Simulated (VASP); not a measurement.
Here is a VASP 6.6.1 calculation.

INCAR

```
SYSTEM = Ba3Ta
  PREC = Accurate
  ENCUT = 600
  EDIFF = 1E-6
  ISMEAR = 0
  SIGMA = 0.1
  LREAL = .False.
  LASPH = .True.
  NELM = 60
  ALGO = Fast
  ISIF = 3
  LWAVE = .False.
  LCHARG = .False.
  GGA = PE
  IBRION = 2
  NSW = 100
  EDIFFG = -0.01
```

The input KPOINTS:

```
Automatic mesh
0
Gamma
  10 10 10
  0 0 0
```

POSCAR

```
Ba3Ta
1.0
    5.3962808879      0.0000000000      0.0000000000
    0.0000000000      5.3962808879      0.0000000000
    0.0000000000      0.0000000000      5.3962808879
Ba Ta
3 1
Direct
    0.0000000000      0.5000000000      0.5000000000
    0.5000000000      0.0000000000      0.5000000000
    0.5000000000      0.5000000000      0.0000000000
    0.0000000000      0.0000000000      0.0000000000
```

Potentials or basis: VASP PAW PBE potentials, release 64 (Ba_sv, Ta_pv).

Run with:

```sh
$ cat potpaw_PBE.64/Ba_sv/POTCAR potpaw_PBE.64/Ta_pv/POTCAR > POTCAR
$ mpirun -np 1 vasp_std > vasp.out
```

Question: Predict the relaxed cell.

Answer: a = 5.444 Å, b = 5.444 Å, c = 5.444 Å, α = 90.00°, β = 90.00°, γ = 90.00°.

Question: Estimate the relaxed volume.

Answer: 40.34 Å³/atom.

Final structure:
```xyz
4
Lattice="5.4440 0.0000 0.0000 0.0000 5.4440 0.0000 0.0000 0.0000 5.4440" Properties=species:S:1:pos:R:3 pbc="T T T"
Ba    0.0000    2.7220    2.7220
Ba    2.7220    0.0000    2.7220
Ba    2.7220    2.7220    0.0000
Ta    0.0000    0.0000    0.0000
```

Time and hardware: the PBE cell relaxation behind this (4 atoms in its input) took 11 min of wall time on one MPI rank of Intel Xeon 6975P-C (Granite Rapids). The host was shared with other jobs, which can slow a run.
